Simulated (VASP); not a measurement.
# Hf7SiO15 (a cell with a defect) in VASP: a series of runs, part 2 of 2

VASP 6.6.1. Earlier steps stand in the parts before.

## 4. Single point, PBE

File INCAR:

```
SYSTEM = Hf7SiO15
PREC     = Accurate       ! precision mode
ENCUT    = 520            ! plane-wave cutoff, eV
EDIFF    = 1E-6           ! SCF threshold, eV
ISMEAR   = -1             ! smearing method
SIGMA    = 0.01           ! smearing width, eV
LREAL    = .FALSE.        ! projectors in reciprocal space
LASPH    = .TRUE.         ! aspherical terms in the spheres
NELM     = 120            ! most SCF steps
ALGO     = Normal         ! electronic algorithm
ISIF     = 2              ! what is computed and relaxed
LWAVE    = .FALSE.        ! write WAVECAR
LCHARG   = .FALSE.        ! write CHGCAR
GGA      = PE             ! functional
NBANDS   = 99             ! bands
NELECT   = 162.0        
GGA_COMPAT= .FALSE.
```

File KPOINTS:

```
Automatic mesh
0
Gamma
  1 1 1
  0.25 0.25 0.25
```

File POSCAR:

```
Hf7SiO15
1.0
    0.0000000000      5.0697034800      5.1017273300
    5.2943205200      0.0000000000      5.1017273300
    5.2943205200      5.0697034800      0.0000000000
Hf Si O
7 1 15
Direct
    0.2221654100      0.0059654537      0.0329562603
    0.2392666697      0.4935063298      0.9984368652
    0.7476889313      0.9669951140      0.4890759969
    0.2228878553      0.0185306125      0.5020021661
    0.7201478145      0.5095988736      0.0042155083
    0.2552437694      0.4791770520      0.4805210404
    0.7467373882      1.0254690737      0.9470419275
    0.6760406415      0.4948214570      0.6234591304
    0.0351631755      0.3572299906      0.0266467694
    0.5679344507      0.7897205938      0.5092471434
    0.4197032724      0.4858003472      0.6528614867
    0.8917793346      1.0009313460      0.1439344042
    0.1793073424      0.3522569131      0.3318585697
    0.6719842759      0.8496728569      0.8499253783
    0.3492722943      0.6626921326      0.1283725781
    0.8353618545      0.2264321283      0.6124424973
    0.0878927316      0.8726433772      0.4290706730
    0.5921639816      0.3805572902      0.9173981482
    0.4103538870      0.0533383922      0.1428294761
    0.8885939034      0.5433005340      0.6431275296
    0.2850679465      0.1280565066      0.6937252023
    0.0746493340      0.8124834319      0.8465635371
    0.6034890444      0.3015994030      0.3388538213
```

Potentials or basis: VASP PAW PBE potentials, release 64 (Hf_pv, Si, O).

Command:

```console
> cat potpaw_PBE.64/Hf_pv/POTCAR potpaw_PBE.64/Si/POTCAR potpaw_PBE.64/O/POTCAR > POTCAR
> mpirun -np 1 vasp_std > vasp.out
```

OUTCAR:

```text
SYSTEM = Hf7SiO15
   PREC = Accurate
   ENCUT = 520
   EDIFF = 1E-6
   ISMEAR = -1
   LREAL = .FALSE.
   LASPH = .TRUE.
   NELM = 120
   ISIF = 2
   GGA = PE
   NELECT = 162.0

 ion  position               nearest neighbor table
   1  0.222  0.006  0.033-  21 2.04  15 2.05  19 2.10  12 2.12   9 2.24  17 2.36  14 2.70   3 3.43
                             4 3.49   2 3.52   6 3.53   7 3.57   5 3.66   5 3.68   7 3.69   6 3.71
   2  0.239  0.494  0.998-  22 1.99  13 2.00   9 2.03  18 2.11  11 2.23  15 2.45  19 2.63   8 3.00
                             1 3.52   4 3.52   6 3.54   5 3.54   7 3.60   5 3.66   4 3.68   7 3.76
   3  0.748  0.967  0.489-  23 2.03  17 2.06  12 2.14  10 2.16  14 2.17  20 2.52  21 2.80  16 2.90
                             8 3.32   1 3.43   5 3.51   4 3.56   7 3.60   6 3.65   4 3.67   6 3.68
[... 632 lines left out ...]
  external PRESSURE =    -126.8169512 kB  Pullay stress =       0.0000000 kB

 VOLUME and BASIS-vectors are now :
 -----------------------------------------------------------------------------
  energy-cutoff  :      520.00
  volume of cell :      273.87
      direct lattice vectors                 reciprocal lattice vectors
     0.000000000  5.069703480  5.101727330    -0.094440825  0.098625097  0.098006022
     5.294320520  0.000000000  5.101727330     0.094440825 -0.098625097  0.098006022
     5.294320520  5.069703480  0.000000000     0.094440825  0.098625097 -0.098006022

 POSITION                                       TOTAL-FORCE (eV/Angst)
 -----------------------------------------------------------------------------------
      0.20606      1.29339      1.16386         0.046076      0.122683      0.089378
      7.89883      6.27479      3.73841        -0.274809      0.011632     -0.061105
      7.70891      6.27003      8.74785        -0.066925     -0.101175     -0.018001
      2.75587      3.67498      1.23165        -0.020687     -0.134515      0.125091
      2.72030      3.67231      6.27383        -0.167517     -0.007862     -0.207268
      5.08095      3.73011      3.74681        -0.135876      0.072211     -0.002670
[... 15 lines left out ...]
      8.78353      4.67028      4.52591         0.014056     -0.011154      0.077184
      3.39076      4.77740      4.61751         0.022799      0.021648      0.090839
 -----------------------------------------------------------------------------------
    total drift:                               -0.000107     -0.000299      0.000060

  FREE ENERGIE OF THE ION-ELECTRON SYSTEM (eV)
  ---------------------------------------------------
  free  energy   TOTEN  =      -235.5259750921 eV

  energy  without entropy=     -235.5259750921  energy(sigma->0) =     -235.52597509
```

Run time: 4.3 min. Hardware: 1 thread of Intel Xeon (Emerald Rapids), shared host; peak memory 0.45 GiB.

What came out:

```
Free energy   : -235.5260 eV
Largest force : 0.282 eV/Å
```

Forces on the atoms (eV/Å):
```
Hf   0.046  0.123  0.089
Hf  -0.275  0.012 -0.061
Hf  -0.067 -0.101 -0.018
Hf  -0.021 -0.135  0.125
Hf  -0.168 -0.008 -0.207
Hf  -0.136  0.072 -0.003
Hf   0.053 -0.104  0.070
Si   0.033 -0.021  0.012
O    0.158 -0.082  0.070
O    0.131  0.003  0.110
O   -0.009 -0.100 -0.236
O    0.038  0.044 -0.008
O   -0.065  0.128 -0.051
O   -0.020  0.167  0.012
O    0.077 -0.059  0.067
O   -0.063  0.142 -0.053
O    0.006 -0.041 -0.059
O    0.139  0.029  0.011
O   -0.024 -0.135 -0.038
O    0.072 -0.011  0.125
O    0.055  0.066 -0.126
O    0.014 -0.011  0.077
O    0.023  0.022  0.091
```

Levels at points of the mesh, in eV from the Fermi level:
```
           k point  band 78  band 79  band 80  band 81  band 82  band 83  band 84  band 85
(0.25, 0.25, 0.25)    -0.81    -0.63    -0.42    -0.28     3.54     4.09     4.43     4.60
```

Caveat: the cell carries a net charge on a neutralising background, which shifts energy and pressure; the cell is charged against a uniform background, so pressure and absolute levels hang on convention; spin-orbit coupling is left out, which moves the levels of the heavy elements.

## 5. Single point, LDA

File INCAR:

```
PREC = Accurate ; ENCUT = 520
EDIFF = 1E-6 ; ISMEAR = -1
SIGMA = 0.01 ; LREAL = F
LASPH = T ; NELM = 120
ALGO = Normal ; ISIF = 2
LWAVE = F ; LCHARG = F
NBANDS = 99 ; NELECT = 162.0
GGA_COMPAT = F
```

KPOINTS is that of step 4.

File POSCAR:

```
Hf7SiO15
1.0
    0.0000000000      5.0697034800      5.1017273300
    5.2943205200      0.0000000000      5.1017273300
    5.2943205200      5.0697034800      0.0000000000
Hf Si O
7 1 15
Direct
    0.2178583700      0.0033047200      0.0228415900
    0.2503824700      0.4952648300      1.0010235500
    0.7394190200      0.9699680400      0.5141438600
    0.1750914100      0.0363466300      0.5171082500
    0.7138451300      0.5088955200      0.0296878400
    0.2574081000      0.4752419100      0.4934440900
    0.7285628700      1.0086295200      0.9911863900
    0.7004674600      0.5032398100      0.5090427000
    0.0693389700      0.3870717900     -0.0866982400
    0.7566056400      0.6205033700      0.2295687600
    0.4242750500      0.5389004500      0.6246045500
    0.8880238700      1.0181449300      0.1562770300
    0.1459275800      0.3691285000      0.3499347400
    0.6520098100      0.8564856900      0.8603427600
    0.3348986200      0.6600532300      0.1362120500
    0.8233054900      0.2073954200      0.6166177800
    0.0731529100      0.8422866700      0.4650661900
    0.5880940100      0.3469923000      0.9616336600
    0.3729806100      0.0534748200      0.1699747600
    0.7492176300      0.6559406200      0.5783046600
    0.3124686300      0.1023436900      0.6756444700
    0.0780232200      0.8262412400      0.8570696600
    0.5876917000      0.3085856500      0.3587548800
```

Potentials or basis: VASP PAW LDA potentials, release 64 (Hf_pv, Si, O).

Command:

```console
> cat potpaw_LDA.64/Hf_pv/POTCAR potpaw_LDA.64/Si/POTCAR potpaw_LDA.64/O/POTCAR > POTCAR
> mpirun -np 1 vasp_std > vasp.out
```

It took 5.4 min on 1 thread of Intel Xeon 8481C, shared host; peak memory 0.36 GiB.

It converged, with:

```yaml
Free_energy: -254.6615 eV
Largest_force: 0.588 eV/Å
```

Forces in eV/Å, atoms in the order of the input:
```
Hf  -0.114  0.149 -0.073
Hf  -0.043 -0.009  0.069
Hf  -0.225  0.076 -0.056
Hf   0.292 -0.329 -0.053
Hf   0.293 -0.092 -0.283
Hf  -0.513  0.046  0.283
Hf  -0.098 -0.160  0.061
Si   0.019 -0.008  0.003
O    0.100  0.029 -0.166
O   -0.088 -0.176 -0.052
O   -0.044 -0.016 -0.130
O   -0.077  0.101  0.035
O   -0.254  0.208 -0.019
O   -0.093  0.136  0.063
O    0.133  0.152  0.091
O   -0.031  0.333  0.037
O    0.176 -0.088  0.025
O    0.087  0.041 -0.103
O   -0.023 -0.238  0.000
O    0.213 -0.080  0.225
O    0.224 -0.022 -0.074
O   -0.010 -0.027  0.066
O    0.073 -0.026  0.050
```

Levels at points of the mesh, in eV from the Fermi level:
| k point | band 79 | band 80 | band 81 | band 82 | band 83 | band 84 |
| --- | --- | --- | --- | --- | --- | --- |
| (0.25, 0.25, 0.25) | -0.70 | -0.46 | -0.31 | 3.38 | 3.68 | 4.10 |

Caveat: the cell carries a net charge on a neutralising background, which shifts energy and pressure; the cell is charged against a uniform background, so pressure and absolute levels hang on convention; spin-orbit coupling is left out, which moves the levels of the heavy elements.

## 6. Single point, LDA

File INCAR:

```
SYSTEM = Hf7SiO15
PREC = Accurate
ENCUT = 520
EDIFF = 1E-6
ISMEAR = -1
SIGMA = 0.01
LREAL = .False.
LASPH = .True.
NELM = 120
ALGO = Normal
ISIF = 2
LWAVE = .False.
LCHARG = .False.
GGA = CA
NBANDS = 99
NELECT = 162.0
GGA_COMPAT = .False.
```

KPOINTS is that of step 5.

File POSCAR:

```
Hf7SiO15
1.0
    0.0000000000      5.0697034800      5.1017273300
    5.2943205200      0.0000000000      5.1017273300
    5.2943205200      5.0697034800      0.0000000000
Hf Si O
7 1 15
Direct
    0.2221654100      0.0059654500      0.0329562600
    0.2392666700      0.4935063300      0.9984368700
    0.7476889300      0.9669951100      0.4890760000
    0.2228878600      0.0185306100      0.5020021700
    0.7201478100      0.5095988700      0.0042155100
    0.2552437700      0.4791770500      0.4805210400
    0.7467373900      1.0254690700      0.9470419300
    0.6760406400      0.4948214600      0.6234591300
    0.0351631800      0.3572299900      0.0266467700
    0.5679344500      0.7897205900      0.5092471400
    0.4197032700      0.4858003500      0.6528614900
    0.8917793300      1.0009313500      0.1439344000
    0.1793073400      0.3522569100      0.3318585700
    0.6719842800      0.8496728600      0.8499253800
    0.3492722900      0.6626921300      0.1283725800
    0.8353618500      0.2264321300      0.6124425000
    0.0878927300      0.8726433800      0.4290706700
    0.5921639800      0.3805572900      0.9173981500
    0.4103538900      0.0533383900      0.1428294800
    0.8885939000      0.5433005300      0.6431275300
    0.2850679500      0.1280565100      0.6937252000
    0.0746493300      0.8124834300      0.8465635400
    0.6034890400      0.3015994000      0.3388538200
```

Potentials or basis: VASP PAW LDA potentials, release 64 (Hf_pv, Si, O).

Command:

```console
> cat potpaw_LDA.64/Hf_pv/POTCAR potpaw_LDA.64/Si/POTCAR potpaw_LDA.64/O/POTCAR > POTCAR
> mpirun -np 1 vasp_std > vasp.out
```

OUTCAR:

```text
SYSTEM = Hf7SiO15
   PREC = Accurate
   ENCUT = 520
   EDIFF = 1E-6
   ISMEAR = -1
   LREAL = .False.
   LASPH = .True.
   NELM = 120
   ISIF = 2
   GGA = CA
   NELECT = 162.0

 ion  position               nearest neighbor table
   1  0.222  0.006  0.033-  21 2.04  15 2.05  19 2.10  12 2.12   9 2.24  17 2.36  14 2.70   3 3.43
                             4 3.49   2 3.52   6 3.53   7 3.57   5 3.66   5 3.68   7 3.69   6 3.71
   2  0.239  0.494  0.998-  22 1.99  13 2.00   9 2.03  18 2.11  11 2.23  15 2.45  19 2.63   8 3.00
                             1 3.52   4 3.52   6 3.54   5 3.54   7 3.60   5 3.66   4 3.68   7 3.76
   3  0.748  0.967  0.489-  23 2.03  17 2.06  12 2.14  10 2.16  14 2.17  20 2.52  21 2.80  16 2.90
                             8 3.32   1 3.43   5 3.51   4 3.56   7 3.60   6 3.65   4 3.67   6 3.68
[... 632 lines left out ...]
  external PRESSURE =    -244.9680756 kB  Pullay stress =       0.0000000 kB

 VOLUME and BASIS-vectors are now :
 -----------------------------------------------------------------------------
  energy-cutoff  :      520.00
  volume of cell :      273.87
      direct lattice vectors                 reciprocal lattice vectors
     0.000000000  5.069703480  5.101727330    -0.094440825  0.098625097  0.098006022
     5.294320520  0.000000000  5.101727330     0.094440825 -0.098625097  0.098006022
     5.294320520  5.069703480  0.000000000     0.094440825  0.098625097 -0.098006022

 POSITION                                       TOTAL-FORCE (eV/Angst)
 -----------------------------------------------------------------------------------
      0.20606      1.29339      1.16386         0.081778      0.157890      0.044645
      7.89883      6.27479      3.73841        -0.339550      0.029281     -0.088024
      7.70891      6.27003      8.74785        -0.187741     -0.123792      0.057347
      2.75587      3.67498      1.23165         0.042331     -0.217012      0.184408
      2.72030      3.67231      6.27383        -0.288933     -0.137344     -0.282796
      5.08095      3.73011      3.74681        -0.345090      0.044561     -0.009244
[... 15 lines left out ...]
      8.78353      4.67028      4.52591         0.006389     -0.005604      0.076174
      3.39076      4.77740      4.61751        -0.047392     -0.039837      0.018801
 -----------------------------------------------------------------------------------
    total drift:                               -0.000204     -0.000603      0.000409

  FREE ENERGIE OF THE ION-ELECTRON SYSTEM (eV)
  ---------------------------------------------------
  free  energy   TOTEN  =      -254.8853691381 eV

  energy  without entropy=     -254.8853691381  energy(sigma->0) =     -254.88536914
```

OSZICAR:

```text
N       E                     dE             d eps       ncg     rms          rms(c)
DAV:   1     0.105869746974E+04    0.10587E+04   -0.91266E+04   792   0.162E+03
DAV:   2    -0.213974134436E+03   -0.12727E+04   -0.12258E+04   972   0.420E+02
DAV:   3    -0.292450524184E+03   -0.78476E+02   -0.78035E+02   896   0.951E+01
DAV:   4    -0.293917426987E+03   -0.14669E+01   -0.14616E+01   952   0.137E+01
DAV:   5    -0.293951395007E+03   -0.33968E-01   -0.33924E-01   928   0.192E+00    0.135E+02
DAV:   6    -0.256445123331E+03    0.37506E+02   -0.20493E+02   888   0.418E+01    0.113E+02
DAV:   7    -0.255214612434E+03    0.12305E+01   -0.12576E+01   944   0.129E+01    0.660E+01
DAV:   8    -0.254972887312E+03    0.24173E+00   -0.14898E+00   976   0.457E+00    0.119E+01
DAV:   9    -0.254887609813E+03    0.85277E-01   -0.37999E-01   920   0.269E+00    0.510E+00
DAV:  10    -0.254886920518E+03    0.68929E-03   -0.63446E-02   936   0.851E-01    0.811E-01
DAV:  11    -0.254885283761E+03    0.16368E-02   -0.14592E-02   928   0.527E-01    0.910E-01
DAV:  12    -0.254885380560E+03   -0.96799E-04   -0.35355E-03   928   0.207E-01    0.113E-01
DAV:  13    -0.254885365066E+03    0.15494E-04   -0.69020E-04   928   0.865E-02    0.590E-02
DAV:  14    -0.254885369181E+03   -0.41147E-05   -0.60069E-05   880   0.288E-02    0.561E-02
DAV:  15    -0.254885368870E+03    0.31085E-06   -0.32104E-05   872   0.206E-02    0.256E-02
DAV:  16    -0.254885369138E+03   -0.26800E-06   -0.32515E-06   736   0.708E-03
   1 F= -.25488537E+03 E0= -.25488537E+03  d E =-.254026E-14
```

stdout:

```text
POSCAR found type information on POSCAR HfSiO
 POSCAR found :  3 types and      23 ions
 scaLAPACK will be used
 -----------------------------------------------------------------------------
|                                                                             |
|                                                                             |
|     You have a (more or less) 'large supercell' and for larger cells it     |
|     might be more efficient to use real-space projection operators.         |
|     Therefore, try LREAL= Auto in the INCAR file.                           |
|     Mind: For very accurate calculation, you might also keep the            |
|     reciprocal projection scheme (i.e. LREAL=.FALSE.).                      |
|                                                                             |
 -----------------------------------------------------------------------------

 LDA part: xc-table for (Slater(with rela. corr.)+CA(PZ))
 , standard interpolation
 POSCAR, INCAR and KPOINTS ok, starting setup
 FFT: planning ... GRIDC
 FFT: planning ... GRID_SOFT
 FFT: planning ... GRID
 WAVECAR not read
 entering main loop
 the old and the new charge density differ
 old charge density:   164.00000 new  162.00000
    0.135E+02
```

Wall time 4.4 min (1 thread of Intel Xeon 8481C, shared host); peak memory 0.36 GiB.

What came out:

| Item | Value |
| --- | --- |
| Free energy | -254.8854 eV |
| Largest force | 0.452 eV/Å |

Forces on the atoms (eV/Å):
```
Hf   0.082  0.158  0.045
Hf  -0.340  0.029 -0.088
Hf  -0.188 -0.124  0.057
Hf   0.042 -0.217  0.184
Hf  -0.289 -0.137 -0.283
Hf  -0.345  0.045 -0.009
Hf   0.005 -0.227  0.235
Si   0.147  0.061 -0.084
O    0.150 -0.115  0.136
O    0.274  0.110  0.117
O    0.072 -0.042 -0.233
O    0.073  0.042  0.054
O   -0.209  0.285  0.002
O   -0.090  0.243  0.016
O    0.129  0.041  0.040
O    0.138  0.390 -0.182
O    0.062 -0.163 -0.038
O    0.115 -0.061  0.090
O   -0.040 -0.238 -0.054
O    0.152 -0.035  0.042
O    0.102  0.004 -0.143
O    0.006 -0.006  0.076
O   -0.047 -0.040  0.019
```

Caveat: the cell carries a net charge on a neutralising background, which shifts energy and pressure; the cell is charged against a uniform background, so pressure and absolute levels hang on convention; spin-orbit coupling is left out, which moves the levels of the heavy elements.
